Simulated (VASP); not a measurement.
# HgTe in VASP: further runs

HgTe is run at these levels: PBEsol; tasks: single point.

Everything below comes from runs of VASP 6.6.1. Logs are shortened: lines on timing, memory, paths and dates and some standing lists are left out, and cuts for length are marked.

### 1 The cell of the first run

Symmetry: I-4m2, No. 119, tetragonal system. Conventional cell: a = 6.091 Å, b = 6.091 Å, c = 3.119 Å, α = 90.00°, β = 90.00°, γ = 90.00°. Hg (site symmetry -4m2) has 2 Hg at 3.12 Å and 8 Te at 3.14 to 3.84 Å within 4.1 Å. Within 4.1 Å of Te (site symmetry -4m2) lie 2 Te at 3.12 Å and 8 Hg at 3.14 to 3.84 Å.

### 2 Single point, PBEsol

Input file INCAR:

```
  PREC = Accurate
  ENCUT = 520
  EDIFF = 1E-7
  ISMEAR = -1
  SIGMA = 0.02
  LREAL = F
  LASPH = T
  NELM = 100
  ALGO = Normal
  ISIF = 2
  LWAVE = F
  LCHARG = F
  GGA = PS
  NBANDS = 16
```

Input file KPOINTS:

```
regular mesh
0
Gamma
  8 8 8
```

Input file POSCAR:

```
HgTe
1.0
   -3.0456030000      3.0456030000      1.5594100000
    3.0456030000     -3.0456030000      1.5594100000
    3.0456030000      3.0456030000     -1.5594100000
Hg Te
1 1
Direct
    0.2500000000      0.7500000000      0.5000000000
    0.0000000000      0.0000000000      0.0000000000
```

Potentials or basis: VASP PAW PBE potentials, release 64 (Hg, Te).

On the command line:

```sh
cat potpaw_PBE.64/Hg/POTCAR potpaw_PBE.64/Te/POTCAR > POTCAR
mpirun -np 1 vasp_std > vasp.out
```

OUTCAR:

```text
PREC = Accurate
   ENCUT = 520
   EDIFF = 1E-7
   ISMEAR = -1
   LREAL = F
   LASPH = T
   NELM = 100
   ISIF = 2
   GGA = PS

 ion  position               nearest neighbor table
   1  0.250  0.750  0.500-   2 3.14   2 3.14   2 3.14   2 3.14
   2  0.000  0.000  0.000-   1 3.14   1 3.14   1 3.14   1 3.14

  LATTYP: Found a body centered tetragonal cell.
 ALAT       =     6.0912060000
 C/A-ratio  =     0.5120201156

  Lattice vectors:

 A1 = (  -3.0456030000,   3.0456030000,   1.5594100000)
 A2 = (   3.0456030000,  -3.0456030000,   1.5594100000)
 A3 = (   3.0456030000,   3.0456030000,  -1.5594100000)

Analysis of symmetry for initial positions (statically):
=====================================================================
 Subroutine PRICEL returns:
 Original cell was already a primitive cell.

 Routine SETGRP: Setting up the symmetry group for a
 body centered tetragonal supercell.

 Subroutine GETGRP returns: Found  8 space group operations
 (whereof  8 operations were pure point group operations)
 out of a pool of 16 trial point group operations.

The static configuration has the point symmetry D_2d.

Analysis of symmetry for dynamics (positions and initial velocities):
=====================================================================
 Subroutine PRICEL returns:
 Original cell was already a primitive cell.

 Routine SETGRP: Setting up the symmetry group for a
 body centered tetragonal supercell.

 Subroutine GETGRP returns: Found  8 space group operations
 (whereof  8 operations were pure point group operations)
 out of a pool of 16 trial point group operations.

The dynamic configuration has the point symmetry D_2d.

 Subroutine INISYM returns: Found  8 space group operations
 (whereof  8 operations are pure point group operations),
 and found     1 'primitive' translations

----------------------------------------------------------------------------------------

                                     Primitive cell

  volume of cell :      57.8585

  direct lattice vectors                    reciprocal lattice vectors
    -3.045603000  3.045603000  1.559410000     0.000000000  0.164171102  0.320634086
     3.045603000 -3.045603000  1.559410000     0.164171102  0.000000000  0.320634086
     3.045603000  3.045603000 -1.559410000     0.164171102  0.164171102  0.000000000

  length of vectors
     4.580737366  4.580737366  4.580737366     0.360219888  0.360219888  0.232172999

  position of ions in fractional coordinates (direct lattice)
     0.250000000  0.750000000  0.500000000
     0.000000000  0.000000000  0.000000000

  ion indices of the primitive-cell ions
   primitive index   ion index
                 1           1
                 2           2

----------------------------------------------------------------------------------------

 KPOINTS: regular mesh

Automatic generation of k-mesh.
 Grid dimensions read from file:
 generate k-points for:    8    8    8

 Generating k-lattice:

  Cartesian coordinates                     Fractional coordinates (reciprocal lattice)
     0.000000000  0.020521388  0.040079261     0.125000000  0.000000000  0.000000000
     0.020521388  0.000000000  0.040079261     0.000000000  0.125000000  0.000000000
     0.020521388  0.020521388  0.000000000     0.000000000  0.000000000  0.125000000

  Length of vectors
     0.045027486  0.045027486  0.029021625

  Shift w.r.t. Gamma in fractional coordinates (k-lattice)
     0.000000000  0.000000000  0.000000000

 Subroutine IBZKPT returns following result:
 ===========================================

 Found     59 irreducible k-points:

 Following reciprocal coordinates:
            Coordinates               Weight
  0.000000  0.000000  0.000000      1.000000
  0.125000  0.000000  0.000000      8.000000
  0.250000  0.000000  0.000000      8.000000
  0.375000  0.000000  0.000000      8.000000
  0.500000  0.000000  0.000000      4.000000
  0.125000  0.125000  0.000000      8.000000
[... 16 lines left out ...]
  0.250000  0.125000  0.125000     16.000000
  0.375000  0.125000  0.125000      8.000000
 [... further k-points ...]
   k-points           NKPTS =     59   k-points in BZ     NKDIM =     59   number of bands    NBANDS=     16
   number of dos      NEDOS =    301   number of ions     NIONS =      2
   total plane-waves  NPLWV =  46656
   dimension x,y,z NGX =    36 NGY =   36 NGZ =   36
   dimension x,y,z NGXF=    72 NGYF=   72 NGZF=   72
   ions per type =               1   1
   NGX,Y,Z   is equivalent  to a cutoff of  13.07, 13.07, 13.07 a.u.
   NGXF,Y,Z  is equivalent  to a cutoff of  26.13, 26.13, 26.13 a.u.
 SYSTEM =  unknown system
   PREC   = accura    normal or accurate (medium, high low for compatibility)
   ISTART =      0    job   : 0-new  1-cont  2-samecut
   ICHARG =      2    charge: 1-file 2-atom 10-const
   ISPIN  =      1    spin polarized calculation?
   LNONCOLLINEAR =      F non collinear calculations
   LSORBIT =      F    spin-orbit coupling
[... 26 lines left out ...]
  Thomas-Fermi vector in A             =   2.245823
   LORBIT       =      0    0 simple, 1 ext, 2 COOP (PROOUT), +10 PAW based schemes
   GGA     = PS    functional components
   LHFCALC =     F    Hartree Fock is set to
   AEXX    =    0.0000 exact exchange contribution
   IVDW    =     0    specifies the selected vdW correction
   LEPSILON=     F    determine dielectric tensor
   LRPA    =     F    only Hartree local field effects (RPA)
 non-spin polarized calculation
  energy-cutoff  :      520.00
  volume of cell :       57.86
 maximum number of plane-waves:      1578
 NGX is ok and might be reduce to    36
   NGX = 17   NGY = 17   NGZ = 17

 number of electron      18.0000002 magnetization

 Free energy of the ion-electron system (eV)
  ---------------------------------------------------
  ext. energy  EPLUGINS =         0.00000000
  ---------------------------------------------------
  free energy    TOTEN  =        -4.12587178 eV

  energy without entropy =       -4.12458388  energy(sigma->0) =       -4.12522783

 E-fermi :   4.3027     XC(G=0):  -9.9933

 val. band max:        4.2966833498   @ k =  -0.2500   0.5000   0.1250
 cond. band min:       4.3156624196   @ k =   0.2500   0.0000   0.0000
 fundamental gap:      0.0189790698
 Fermi energy:         4.3027141249

 k-point     1 :       0.0000    0.0000    0.0000
  band No.  band energies     occupation
      1      -8.2205      2.00000
      2      -3.0975      2.00000
      3      -2.3965      2.00000
      4      -2.3176      2.00000
      5      -1.8797      2.00000
      6      -1.8797      2.00000
[... 8 lines left out ...]
     15      14.3476      0.00000
     16      15.3060      0.00000

 k-point     2 :       0.1250    0.0000    0.0000
  band No.  band energies     occupation
      1      -7.9736      2.00000
      2      -2.8670      2.00000
      3      -2.3649      2.00000
      4      -2.3371      2.00000
      5      -2.0060      2.00000
      6      -2.0016      2.00000
[... 8 lines left out ...]
     15      14.2631      0.00000
     16      14.3533      0.00000

 k-point     3 :       0.2500    0.0000    0.0000
  band No.  band energies     occupation
      1      -7.2760      2.00000
      2      -2.4052      2.00000
      3      -2.3585      2.00000
      4      -2.2893      2.00000
      5      -2.2324      2.00000
      6      -2.2090      2.00000
[... 8 lines left out ...]
     15      12.9015      0.00000
     16      13.8573      0.00000

 k-point     4 :       0.3750    0.0000    0.0000
  band No.  band energies     occupation
      1      -6.3232      2.00000
      2      -2.5804      2.00000
      3      -2.4917      2.00000
      4      -2.3339      2.00000
      5      -2.1485      2.00000
      6      -1.8607      2.00000
[... 8 lines left out ...]
     15      12.1150      0.00000
     16      15.3410      0.00000
[... 324 lines left out ...]
 k-point    22 :       0.1250    0.1250    0.1250
  band No.  band energies     occupation
      1      -7.1783      2.00000
      2      -2.4519      2.00000
      3      -2.3742      2.00000
      4      -2.2917      2.00000
      5      -2.2533      2.00000
      6      -2.1599      2.00000
[... 8 lines left out ...]
     15      12.6720      0.00000
     16      13.4832      0.00000

 k-point    23 :       0.2500    0.1250    0.1250
  band No.  band energies     occupation
      1      -6.2602      2.00000
      2      -2.5966      2.00000
      3      -2.4640      2.00000
      4      -2.3282      2.00000
      5      -2.1564      2.00000
      6      -1.9080      2.00000
[... 8 lines left out ...]
     15      12.3963      0.00000
     16      13.8610      0.00000

 k-point    24 :       0.3750    0.1250    0.1250
  band No.  band energies     occupation
      1      -5.7288      2.00000
      2      -2.7189      2.00000
      3      -2.4903      2.00000
      4      -2.2720      2.00000
      5      -2.1289      2.00000
      6      -1.8856      2.00000
[... 8 lines left out ...]
     15      12.8436      0.00000
     16      13.7773      0.00000

 [... further k-points ...]

------------------------ aborting loop because EDIFF is reached ----------------------------------------

  FORCE on cell =-STRESS in cart. coord.  units (eV):
  Direction    XX          YY          ZZ          XY          YZ          ZX
  --------------------------------------------------------------------------------------
  -------------------------------------------------------------------------------------
  Total       -1.4258741     -1.4258741     -1.0655625      0.0000000      0.0000000      0.0000000
  in kB      -39.4843383    -39.4843383    -29.5068332      0.0000000      0.0000000      0.0000000
  external PRESSURE =     -36.1585033 kB  Pullay stress =       0.0000000 kB

 VOLUME and BASIS-vectors are now :
 -----------------------------------------------------------------------------
  energy-cutoff  :      520.00
  volume of cell :       57.86
      direct lattice vectors                 reciprocal lattice vectors
    -3.045603000  3.045603000  1.559410000     0.000000000  0.164171102  0.320634086
     3.045603000 -3.045603000  1.559410000     0.164171102  0.000000000  0.320634086
     3.045603000  3.045603000 -1.559410000     0.164171102  0.164171102  0.000000000

 POSITION                                       TOTAL-FORCE (eV/Angst)
 -----------------------------------------------------------------------------------
      3.04560      0.00000      0.77970         0.000000     -0.000000      0.000000
      0.00000      0.00000      0.00000        -0.000000      0.000000     -0.000000
 -----------------------------------------------------------------------------------
    total drift:                                0.000000     -0.000000     -0.000000

  FREE ENERGIE OF THE ION-ELECTRON SYSTEM (eV)
  ---------------------------------------------------
  free  energy   TOTEN  =        -4.1258717822 eV

  energy  without entropy=       -4.1245838799  energy(sigma->0) =       -4.12522783
```

It took 43 s on 1 thread of Intel Xeon Platinum 8375C at 2.90GHz (Ice Lake), shared host; peak memory 0.23 GiB.

Results:

- Free energy: -4.1259 eV
- Pressure: -3.6 GPa
- Band gap on the k mesh: zero (band 9 reaches 5.74 eV, above the bottom of band 10 at 2.76 eV)

Stress tensor (GPa, compression positive):
```
-3.95  0.00  0.00
 0.00 -3.95  0.00
 0.00  0.00 -2.95
```

Caveat: the PAW data sets were made with another functional, which shifts forces and pressure a little; spin-orbit coupling is left out, which moves the levels of the heavy elements.

### 3 Single point, PBEsol

Input file INCAR:

```
ALGO = Normal ; EDIFF = 1E-6
ENCUT = 520 ; GGA = PS
ISIF = 2 ; ISMEAR = -1
LASPH = True ; LCHARG = False
LREAL = False ; LWAVE = False
NBANDS = 16 ; NELM = 60
PREC = Accurate ; SIGMA = 0.02
```

Input file KPOINTS:

```
k-points
0
Gamma
  8 8 8
```

POSCAR, as its differences from that of step 2:

```diff
@@ -8,3 +8,3 @@
 Direct
-    0.2500000000      0.7500000000      0.5000000000
+    0.2179365914      0.7179365914      0.5000000000
     0.0000000000      0.0000000000      0.0000000000
```

Potentials or basis: VASP PAW PBE potentials, release 64 (Hg, Te).

On the command line:

```sh
cat potpaw_PBE.64/Hg/POTCAR potpaw_PBE.64/Te/POTCAR > POTCAR
mpirun -np 1 vasp_std > vasp.out
```

Run time: 66 s. Hardware: 1 thread of Intel Xeon Platinum 8375C at 2.90GHz (Ice Lake), shared host; peak memory 0.26 GiB.

The run converged. Its results:

| Property | Result |
| --- | --- |
| Free energy | -4.1250 eV |
| Pressure | -3.6 GPa |
| Largest force | 0.012 eV/Å |
| Band gap on the k mesh | zero (band 9 reaches 5.74 eV, above the bottom of band 10 at 2.76 eV) |

Forces in eV/Å, atoms in the order of the input:
```
Hg   0.000  0.000  0.012
Te   0.000  0.000 -0.012
```

Stress tensor (GPa, compression positive):
```
-4.36  0.00  0.00
 0.00 -3.63  0.00
 0.00  0.00 -2.84
```

Levels at points of the mesh, in eV from the Fermi level:
```
           k point  band 6  band 7  band 8  band 9  band 10  band 11  band 12  band 13
(0.00, 0.00, 0.00)   -6.16   -3.51   -2.50   -2.45     3.40     4.53     6.82     6.88
(0.50, 0.00, 0.00)   -6.14   -4.64   -1.94   -1.26    -0.34     3.19     3.93     5.95
(0.50, 0.00, 0.50)   -6.22   -4.53   -1.99   -0.99    -0.04     3.13     3.51     5.70
(0.50, 0.50, 0.00)   -6.12   -6.08   -0.93    1.44     1.88     2.82     3.37     8.71
(0.50, 0.50, 0.50)   -6.12   -4.42   -4.39   -4.36     3.06     7.28     7.95     7.96
```

Caveat: the PAW data sets were made with another functional, which shifts forces and pressure a little; spin-orbit coupling is left out, which moves the levels of the heavy elements.

### 4 Single point, PBEsol

Input file INCAR:

```
ALGO = Normal
EDIFF = 1E-7
ENCUT = 520
GGA = PS
ISIF = 2
ISMEAR = -1
LASPH = T
LCHARG = F
LREAL = F
LWAVE = F
NBANDS = 16
NELM = 80
PREC = Accurate
SIGMA = 0.02
```

KPOINTS is that of step 3.

POSCAR, as its differences from that of step 3:

```diff
@@ -8,3 +8,3 @@
 Direct
-    0.2179365914      0.7179365914      0.5000000000
+    0.2339682957      0.7339682957      0.5000000000
     0.0000000000      0.0000000000      0.0000000000
```

On the command line:

```sh
cat potpaw_PBE.64/Hg/POTCAR potpaw_PBE.64/Te/POTCAR > POTCAR
mpirun -np 1 vasp_std > vasp.out
```

Run time: 74 s. Hardware: 1 thread of Intel Xeon Platinum 8375C at 2.90GHz (Ice Lake), shared host; peak memory 0.26 GiB.

The run converged. Its results:

| Quantity | Value |
| --- | --- |
| Free energy | -4.1256 eV |
| Pressure | -3.6 GPa |
| Largest force | 0.010 eV/Å |
| Band gap on the k mesh | zero (band 9 reaches 5.74 eV, above the bottom of band 10 at 2.76 eV) |

Forces in eV/Å, atoms in the order of the input:
```
Hg   0.000  0.000  0.010
Te   0.000  0.000 -0.010
```

Stress tensor (GPa, compression positive):
```
-4.15  0.00  0.00
 0.00 -3.76  0.00
 0.00  0.00 -2.94
```

Levels at points of the mesh, in eV from the Fermi level:
```tsv
k point	band 5	band 6	band 7	band 8	band 9	band 10	band 11	band 12	band 13	band 14
(0.00, 0.00, 0.00)	-6.18	-6.18	-3.51	-2.50	-2.47	3.40	4.52	6.83	6.86	9.01
(0.50, 0.00, 0.00)	-6.41	-6.17	-4.61	-1.97	-1.20	-0.27	3.17	3.82	5.88	7.98
(0.50, 0.00, 0.50)	-6.41	-6.21	-4.56	-1.99	-1.06	-0.12	3.14	3.61	5.75	8.07
(0.50, 0.50, 0.00)	-6.16	-6.13	-6.09	-0.94	1.44	1.88	2.81	3.37	8.72	10.32
(0.50, 0.50, 0.50)	-6.15	-6.13	-4.43	-4.39	-4.37	3.06	7.25	7.94	7.95	11.77
```

Caveat: the PAW data sets were made with another functional, which shifts forces and pressure a little; spin-orbit coupling is left out, which moves the levels of the heavy elements.

### 5 Single point, PBEsol

Input file INCAR:

```
PREC     = Accurate       # precision mode
ENCUT    = 520            # plane-wave cutoff, eV
EDIFF    = 1E-7           # SCF threshold, eV
ISMEAR   = -1             # smearing method
SIGMA    = 0.02           # smearing width, eV
LREAL    = False          # projectors in reciprocal space
LASPH    = True           # aspherical terms in the spheres
NELM     = 80             # most SCF steps
ALGO     = Normal         # electronic algorithm
ISIF     = 2              # what is computed and relaxed
LWAVE    = False          # write WAVECAR
LCHARG   = False          # write CHGCAR
GGA      = PS             # functional
NBANDS   = 16             # bands
```

Input file KPOINTS:

```
Automatic mesh
0
Gamma
  8 8 8
```

POSCAR, as its differences from that of step 4:

```diff
@@ -8,3 +8,3 @@
 Direct
-    0.2339682957      0.7339682957      0.5000000000
+    0.2660317043      0.7660317043      0.5000000000
     0.0000000000      0.0000000000      0.0000000000
```

On the command line:

```sh
cat potpaw_PBE.64/Hg/POTCAR potpaw_PBE.64/Te/POTCAR > POTCAR
mpirun -np 1 vasp_std > vasp.out
```

Wall time 66 s (1 thread of Intel Xeon Platinum 8375C at 2.90GHz (Ice Lake), shared host); peak memory 0.26 GiB.

It converged, with:

```
Free energy            : -4.1256 eV
Pressure               : -3.6 GPa
Largest force          : 0.010 eV/Å
Band gap on the k mesh : zero (band 9 reaches 5.74 eV, above the bottom of band 10 at 2.76 eV)
```

Forces on the atoms (eV/Å):
```
Hg   0.000  0.000 -0.010
Te   0.000  0.000  0.010
```

Stress tensor (GPa, compression positive):
```
-3.76  0.00  0.00
 0.00 -4.15  0.00
 0.00  0.00 -2.94
```

Levels at points of the mesh, in eV from the Fermi level:
```
           k point  band 6  band 7  band 8  band 9  band 10  band 11  band 12  band 13
(0.00, 0.00, 0.00)   -6.18   -3.51   -2.50   -2.47     3.40     4.52     6.83     6.86
(0.50, 0.00, 0.00)   -6.21   -4.56   -1.99   -1.06    -0.12     3.14     3.61     5.75
(0.50, 0.00, 0.50)   -6.17   -4.61   -1.97   -1.20    -0.27     3.17     3.82     5.88
(0.50, 0.50, 0.00)   -6.13   -6.09   -0.94    1.44     1.88     2.81     3.37     8.72
(0.50, 0.50, 0.50)   -6.13   -4.43   -4.39   -4.37     3.06     7.25     7.94     7.95
```

Caveat: the PAW data sets were made with another functional, which shifts forces and pressure a little; spin-orbit coupling is left out, which moves the levels of the heavy elements.

### 6 Single point, PBEsol

Input file INCAR:

```
SYSTEM = HgTe
PREC = Accurate
ENCUT = 520
EDIFF = 1E-6
ISMEAR = -1
SIGMA = 0.02
LREAL = .FALSE.
LASPH = .TRUE.
NELM = 80
ALGO = Normal
ISIF = 2
LWAVE = .FALSE.
LCHARG = .FALSE.
GGA = PS
NBANDS = 16
```

Input file KPOINTS:

```
regular mesh
0
G
  8 8 8
  0 0 0
```

POSCAR, as its differences from that of step 5:

```diff
@@ -8,3 +8,3 @@
 Direct
-    0.2660317043      0.7660317043      0.5000000000
+    0.2820634086      0.7820634086      0.5000000000
     0.0000000000      0.0000000000      0.0000000000
```

Potentials or basis: VASP PAW PBE potentials, release 64 (Hg, Te).

On the command line:

```sh
cat potpaw_PBE.64/Hg/POTCAR potpaw_PBE.64/Te/POTCAR > POTCAR
mpirun -np 1 vasp_std > vasp.out
```

It took 64 s on 1 thread of Intel Xeon Platinum 8375C at 2.90GHz (Ice Lake), shared host; peak memory 0.26 GiB.

Results (log left out):

| Property | Result |
| --- | --- |
| Free energy | -4.1250 eV |
| Pressure | -3.6 GPa |
| Largest force | 0.012 eV/Å |
| Band gap on the k mesh | zero (band 9 reaches 5.74 eV, above the bottom of band 10 at 2.76 eV) |

Forces in eV/Å, atoms in the order of the input:
```
Hg   0.000  0.000 -0.012
Te   0.000  0.000  0.012
```

Stress tensor (GPa, compression positive):
```
-3.63  0.00  0.00
 0.00 -4.36  0.00
 0.00  0.00 -2.84
```

Levels at points of the mesh, in eV from the Fermi level:
```csv
k point,band 6,band 7,band 8,band 9,band 10,band 11,band 12,band 13
"(0.00, 0.00, 0.00)",-6.16,-3.51,-2.50,-2.45,3.40,4.53,6.82,6.88
"(0.50, 0.00, 0.00)",-6.22,-4.53,-1.99,-0.99,-0.04,3.13,3.51,5.70
"(0.50, 0.00, 0.50)",-6.14,-4.64,-1.94,-1.26,-0.34,3.19,3.93,5.95
"(0.50, 0.50, 0.00)",-6.12,-6.08,-0.93,1.44,1.88,2.82,3.37,8.71
"(0.50, 0.50, 0.50)",-6.12,-4.42,-4.39,-4.36,3.06,7.28,7.95,7.96
```

Caveat: the PAW data sets were made with another functional, which shifts forces and pressure a little; spin-orbit coupling is left out, which moves the levels of the heavy elements.
